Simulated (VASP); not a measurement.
# Hf3N2 in VASP: a series of runs

The runs below take Hf3N2 through single point, with PBEsol.

Program: VASP 6.6.1. These are calculated values, not measurements. Logs are shortened: lines on timing, memory, paths and dates and some standing lists are left out, and cuts for length are marked.

### 1 The cell of the first run

It takes space group C2/m (No. 12, monoclinic). Conventional cell: a = 5.550 Å, b = 3.193 Å, c = 8.401 Å, α = 90.00°, β = 104.23°, γ = 90.00°. Within 3.0 Å of Hf (site symmetry m) lie 3 N at 2.29 to 2.32 Å. Hf (site symmetry 2/m) has 6 N at 2.26 to 2.28 Å within 3.0 Å. Within 3.0 Å of N (site symmetry m) lie 6 Hf at 2.26 to 2.32 Å.

### 2 Single point, PBEsol (strain along c alone, the other axes held: +6.0 %, then relaxed in part)

Contents of INCAR:

```
SYSTEM = Hf3N2
  ALGO = Normal
  EDIFF = 1E-6
  ENCUT = 520
  GGA = PS
  ISIF = 2
  ISMEAR = 0
  LASPH = .TRUE.
  LCHARG = .FALSE.
  LREAL = .FALSE.
  LWAVE = .FALSE.
  NBANDS = 28
  NELM = 80
  PREC = Accurate
  SIGMA = 0.1
```

Contents of KPOINTS:

```
k-points
0
G
  12 12 12
  0 0 0
```

Contents of POSCAR:

```
Hf3N2
1.0
    1.5966746458      0.8201988020      8.1331392988
   -1.5966746458      0.8201988020      8.1331392988
    0.0000000000     -1.9543019374      8.1706798620
Hf N
3 2
Direct
    0.7818750927      0.7818750927      0.7700090006
    0.2181249073      0.2181249073      0.2299909994
    0.0000000000      0.0000000000      0.0000000000
    0.6096285341      0.6096285341      0.6170832320
    0.3903714659      0.3903714659      0.3829167680
```

Potentials or basis: VASP PAW PBE potentials, release 64 (Hf_pv, N).

Command:

```console
cat potpaw_PBE.64/Hf_pv/POTCAR potpaw_PBE.64/N/POTCAR > POTCAR
mpirun -np 1 vasp_std > vasp.out
```

OUTCAR:

```text
SYSTEM = Hf3N2
   EDIFF = 1E-6
   ENCUT = 520
   GGA = PS
   ISIF = 2
   ISMEAR = 0
   LASPH = .TRUE.
   LREAL = .FALSE.
   NELM = 80
   PREC = Accurate

 ion  position               nearest neighbor table
   1  0.782  0.782  0.770-   5 2.29   5 2.32   5 2.32   2 3.22   3 3.27   3 3.27   2 3.31   2 3.31
                             3 3.32
   2  0.218  0.218  0.230-   4 2.29   4 2.32   4 2.32   1 3.22   3 3.27   3 3.27   1 3.31   1 3.31
                             3 3.32
   3  0.000  0.000  0.000-   4 2.26   5 2.26   4 2.28   4 2.28   5 2.28   5 2.28   2 3.27   1 3.27
                             2 3.27   1 3.27   2 3.32   1 3.32
   4  0.610  0.610  0.617-   3 2.26   3 2.28   3 2.28   2 2.29   2 2.32   2 2.32
   5  0.390  0.390  0.383-   3 2.26   3 2.28   3 2.28   1 2.29   1 2.32   1 2.32

  LATTYP: Found a base centered monoclinic cell.
 ALAT       =     5.5495094006
 B/A-ratio  =     0.5754291165
 C/A-ratio  =     1.5138543698
 COS(beta)  =    -0.2457600565

  Lattice vectors:

 A1 = (   1.5966746458,   2.7745007394,  -0.0375405632)
 A2 = (  -1.5966746458,   2.7745007394,  -0.0375405632)
 A3 = (   0.0000000000,  -1.9543019374,   8.1706798620)

Analysis of symmetry for initial positions (statically):
=====================================================================
 Subroutine PRICEL returns:
 Original cell was already a primitive cell.

 Routine SETGRP: Setting up the symmetry group for a
 base centered monoclinic supercell.

 Subroutine GETGRP returns: Found  4 space group operations
 (whereof  4 operations were pure point group operations)
 out of a pool of  4 trial point group operations.

The static configuration has the point symmetry C_2h.

Analysis of symmetry for dynamics (positions and initial velocities):
=====================================================================
 Subroutine PRICEL returns:
 Original cell was already a primitive cell.

 Routine SETGRP: Setting up the symmetry group for a
 base centered monoclinic supercell.

 Subroutine GETGRP returns: Found  4 space group operations
 (whereof  4 operations were pure point group operations)
 out of a pool of  4 trial point group operations.

The dynamic configuration has the point symmetry C_2h.

 Subroutine INISYM returns: Found  4 space group operations
 (whereof  4 operations are pure point group operations),
 and found     1 'primitive' translations

[... 102 lines left out ...]
   EDIFFG = 0.1E-04   stopping-criterion for IOM
   NSW    =      0    number of steps for IOM
   IBRION =     -1    ionic relax: 0-MD 1-quasi-New 2-CG
   NFREE  =      0    steps in history (QN), initial steepest desc. (CG)
   ISIF   =      2    stress and relaxation
   ISYM   =      2    0-nonsym 1-usesym 2-fastsym
   POTIM  = 0.5000    time-step for ionic-motion
   TEBEG  =    0.0;   TEEND  =   0.0 temperature during run
   PSTRESS=    0.0 pullay stress
   NELECT =      40.0000    total number of electrons
   NUPDOWN=      -1.0000    fix difference up-down
   EMIN   =  10.00;   EMAX   =-10.00  energy-range for DOS
   EFERMI =   0.00;   METHOD = LEGACY
   ISMEAR =     0;   SIGMA  =   0.10  broadening in eV -4-tet -1-fermi 0-gaus
   EFERMI_NEDOS =   21; number of points for ismear=-14 and -15
   IALGO  =     38    algorithm
   IMIX   =      4    mixing-type and parameters
     AMIX     =   0.40;   BMIX     =  1.00
     AMIX_MAG =   1.60;   BMIX_MAG =  1.00
  volume/ion in A,a.u.               =      14.43        97.39
  Fermi-wavevector in a.u.,A,eV,Ry     =   1.344831  2.541361 24.607082  1.808570
  Thomas-Fermi vector in A             =   2.472793
   LORBIT       =      0    0 simple, 1 ext, 2 COOP (PROOUT), +10 PAW based schemes
   GGA     = PS    functional components
   LHFCALC =     F    Hartree Fock is set to
   AEXX    =    0.0000 exact exchange contribution
   IVDW    =     0    specifies the selected vdW correction
   LEPSILON=     F    determine dielectric tensor
   LRPA    =     F    only Hartree local field effects (RPA)
 non-spin polarized calculation
 Gauss-broadening in eV      SIGMA  =   0.10
  energy-cutoff  :      520.00
  volume of cell :       72.16
 maximum number of plane-waves:      1969
 NGX is ok and might be reduce to    64
   NGX = 31   NGY = 31   NGZ = 31

 number of electron      40.0000002 magnetization

 Free energy of the ion-electron system (eV)
  ---------------------------------------------------
  ext. energy  EPLUGINS =         0.00000000
  ---------------------------------------------------
  free energy    TOTEN  =       -56.52243923 eV

  energy without entropy =      -56.51431878  energy(sigma->0) =      -56.51837901

 E-fermi :   6.1704     XC(G=0): -12.1485

 val. band max:        6.1688479008   @ k =  -0.2500  -0.2500   0.4167
 cond. band min:       6.1710274347   @ k =  -0.0833  -0.2500   0.4167
 fundamental gap:      0.0021795338
 Fermi energy:         6.1704399191

 k-point     1 :       0.0000    0.0000    0.0000
  band No.  band energies     occupation
      1     -25.3401      2.00000
      2     -24.8871      2.00000
      3     -24.8763      2.00000
      4     -24.6570      2.00000
      5     -24.2882      2.00000
      6     -24.1184      2.00000
[... 733 lines left out ...]
     27      10.9582      0.00000
     28      11.8085      0.00000

 [... further k-points ...]

------------------------ aborting loop because EDIFF is reached ----------------------------------------

  FORCE on cell =-STRESS in cart. coord.  units (eV):
  Direction    XX          YY          ZZ          XY          YZ          ZX
  --------------------------------------------------------------------------------------
  -------------------------------------------------------------------------------------
  Total       -3.7292264     -3.6486530     -9.3738135      0.0000000      1.2371960      0.0000000
  in kB      -82.8033018    -81.0142593   -208.1350462      0.0000000     27.4705545      0.0000000
  external PRESSURE =    -123.9842024 kB  Pullay stress =       0.0000000 kB

 VOLUME and BASIS-vectors are now :
 -----------------------------------------------------------------------------
  energy-cutoff  :      520.00
  volume of cell :       72.16
      direct lattice vectors                 reciprocal lattice vectors
     1.596674646  0.820198802  8.133139299     0.313150836  0.180797719  0.043244055
    -1.596674646  0.820198802  8.133139299    -0.313150836  0.180797719  0.043244055
     0.000000000 -1.954301937  8.170679862     0.000000000 -0.359934072  0.036298099

 POSITION                                       TOTAL-FORCE (eV/Angst)
 -----------------------------------------------------------------------------------
      0.00000     -0.22224     19.00970         0.000000     -0.002508     -0.074780
      0.00000     -0.09166      5.42726         0.000000      0.002508      0.074780
      0.00000      0.00000      0.00000         0.000000      0.000000     -0.000000
      0.00000     -0.20593     14.95838         0.000000      0.001417      0.030412
      0.00000     -0.10797      9.47858         0.000000     -0.001417     -0.030412
 -----------------------------------------------------------------------------------
    total drift:                                0.000000     -0.000000     -0.000000

  FREE ENERGIE OF THE ION-ELECTRON SYSTEM (eV)
  ---------------------------------------------------
  free  energy   TOTEN  =       -56.5224392272 eV

  energy  without entropy=      -56.5143187848  energy(sigma->0) =      -56.51837901
```

OSZICAR:

```text
N       E                     dE             d eps       ncg     rms          rms(c)
DAV:   1     0.172247394739E+03    0.17225E+03   -0.22104E+04 26704   0.140E+03
DAV:   2    -0.505008712734E+02   -0.22275E+03   -0.21588E+03 32000   0.343E+02
DAV:   3    -0.623058733739E+02   -0.11805E+02   -0.11674E+02 34416   0.615E+01
DAV:   4    -0.624567997552E+02   -0.15093E+00   -0.15043E+00 34984   0.731E+00
DAV:   5    -0.624583466773E+02   -0.15469E-02   -0.15462E-02 34288   0.701E-01    0.850E+01
DAV:   6    -0.569530141723E+02    0.55053E+01   -0.30142E+01 33100   0.241E+01    0.629E+01
DAV:   7    -0.569842002873E+02   -0.31186E-01   -0.85433E+00 32232   0.130E+01    0.110E+01
DAV:   8    -0.565799279692E+02    0.40427E+00   -0.43924E+00 35672   0.721E+00    0.523E+00
DAV:   9    -0.565279260637E+02    0.52002E-01   -0.47719E-01 34644   0.362E+00    0.257E+00
DAV:  10    -0.565230379436E+02    0.48881E-02   -0.51661E-02 32356   0.122E+00    0.137E+00
DAV:  11    -0.565224788925E+02    0.55905E-03   -0.33950E-03 35652   0.330E-01    0.337E-01
DAV:  12    -0.565224525077E+02    0.26385E-04   -0.32075E-04 31788   0.935E-02    0.101E-01
DAV:  13    -0.565224408828E+02    0.11625E-04   -0.51907E-05 35072   0.355E-02    0.499E-02
DAV:  14    -0.565224393664E+02    0.15164E-05   -0.11570E-05 35688   0.172E-02    0.401E-02
DAV:  15    -0.565224392272E+02    0.13924E-06   -0.76314E-07 19008   0.522E-03
   1 F= -.56522439E+02 E0= -.56518379E+02  d E =-.812044E-02
```

It took 51 min on 1 thread of Intel Xeon 6975P-C (Granite Rapids), shared host; peak memory 1.1 GiB.

What came out:

* Free energy: -56.5224 eV
* Pressure: -12.4 GPa
* Largest force: 0.075 eV/Å
* Band gap on the k mesh: zero (bands 20 and 21 overlap by 1.09 eV)

Forces on the atoms (eV/Å):
```
Hf   0.000 -0.003 -0.075
Hf   0.000  0.003  0.075
Hf   0.000  0.000  0.000
N    0.000  0.001  0.030
N    0.000 -0.001 -0.030
```

Stress tensor (GPa, compression positive):
```
 -8.28   0.00   0.00
  0.00  -8.10   2.75
  0.00   2.75 -20.81
```

Caveat: the cell differs from its parent crystal (strain along c alone, the other axes held: +6.0 %, then relaxed in part); the stress differs along the axes, from -21 to -8 GPa; the PAW data sets were made with another functional, which shifts forces and pressure a little; spin-orbit coupling is left out, which moves the levels of the heavy elements.

### 3 Single point, PBEsol

This run uses another cell than the first one, of 11.86 Å³/atom.

Contents of INCAR:

```
SYSTEM = Hf3N2
PREC = Accurate
ENCUT = 520
EDIFF = 1E-6
ISMEAR = 0
SIGMA = 0.1
LREAL = .False.
LASPH = .True.
NELM = 80
ALGO = Normal
ISIF = 2
LWAVE = .False.
LCHARG = .False.
GGA = PS
NBANDS = 28
```

Contents of KPOINTS:

```
regular mesh
0
Gamma
  12 12 12
  0 0 0
```

Contents of POSCAR:

```
Hf3N2
1.0
    1.5237085454      0.8797135388      7.3710989089
   -1.5237085454      0.8797135388      7.3710989089
    0.0000000000     -1.7594270777      7.3710989089
Hf N
3 2
Direct
    0.7806054746      0.7806054746      0.7806054746
    0.2193945254      0.2193945254      0.2193945254
    0.0000000000      0.0000000000      0.0000000000
    0.6100380061      0.6100380061      0.6100380061
    0.3899619939      0.3899619939      0.3899619939
```

Potentials or basis: VASP PAW PBE potentials, release 64 (Hf_pv, N).

Command:

```console
cat potpaw_PBE.64/Hf_pv/POTCAR potpaw_PBE.64/N/POTCAR > POTCAR
mpirun -np 1 vasp_std > vasp.out
```

It took 22 min on 1 thread of AMD EPYC 9R14 (Zen 4), shared host; peak memory 0.56 GiB.

It converged, with:

```
Free energy            : -55.8993 eV
Pressure               : 38.9 GPa
Largest force          : 0.072 eV/Å
Band gap on the k mesh : zero (bands 20 and 21 overlap by 0.85 eV)
```

Forces on the atoms (eV/Å):
```
Hf   0.000  0.000 -0.072
Hf   0.000  0.000  0.072
Hf   0.000  0.000  0.000
N    0.000  0.000  0.047
N    0.000  0.000 -0.047
```

Stress tensor (GPa, compression positive):
```
38.74  0.00  0.00
 0.00 38.74  0.00
 0.00  0.00 39.13
```

Levels at points of the mesh, in eV from the Fermi level:
```tsv
k point	band 18	band 19	band 20	band 21	band 22	band 23
(0.00, 0.00, 0.00)	-2.79	0.24	0.45	0.84	0.84	1.94
(0.50, 0.00, 0.00)	-2.93	-1.18	-0.46	-0.11	3.07	3.74
(0.50, 0.50, 0.00)	-3.69	-0.86	0.07	0.59	1.90	3.60
(0.50, 0.50, 0.50)	-1.51	-1.26	0.41	0.41	1.81	1.92
```

Caveat: the cell stands under pressure; the PAW data sets were made with another functional, which shifts forces and pressure a little; spin-orbit coupling is left out, which moves the levels of the heavy elements.
